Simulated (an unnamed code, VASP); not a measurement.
**Two plane-wave programs on Al**

```
Al
1.0
     2.70757    0.00000    0.00000
    -1.35378    2.34482    0.00000
     0.00000    0.00000    4.52138
Al
2
Direct
  0.66667 0.33333 0.75000
  0.33333 0.66667 0.25000
```

Change from the starting cell: strain -0.050 along x and y, -0.025 along z, atoms carried along.

Alike in both runs: task single point; functional PBEsol; k mesh 24 × 24 × 14; occupations gaussian, width 0.15 eV; no spin polarisation.

|  | VASP | unnamed code |
| --- | --- | --- |
| version | VASP 6.6.1 | unnamed code |
| potentials or method | VASP PAW PBE potentials, release 64 (Al) | scalar-relativistic, plane waves, PAW |
| plane-wave cutoff (eV) | 520 | 420 |
| valence electrons in the cell | 6 | 6 |

```tsv
	VASP	unnamed code	unnamed code less VASP
gap on the k mesh at the Fermi level (eV)	none	none	-
pressure (GPa)	13.6	13.5	-0.12
traceless stress, the component that is largest in VASP (GPa)	-1.10	-1.08	+0.018
```

VASP's potentials were made for PBE, not for PBEsol. A gap of «none» marks a metal or a gap that the smearing closes. With one functional, cell and mesh, what is left measures potentials, basis and numerics.

How long it took:

- unnamed code: 5.9 s of wall time on 2 threads of an AMD EPYC (Zen 3), started by `dft run input.yaml --threads 2 --pin off --max-ram 5120MiB --backend cpu --events-out ev --progress --plain --runs-dir out`.

Each time is that of a single run on a host shared with other jobs, which can slow it. A run may also have computed things that aren't shown. The unnamed code was a development build. These times show the scale of the cost.
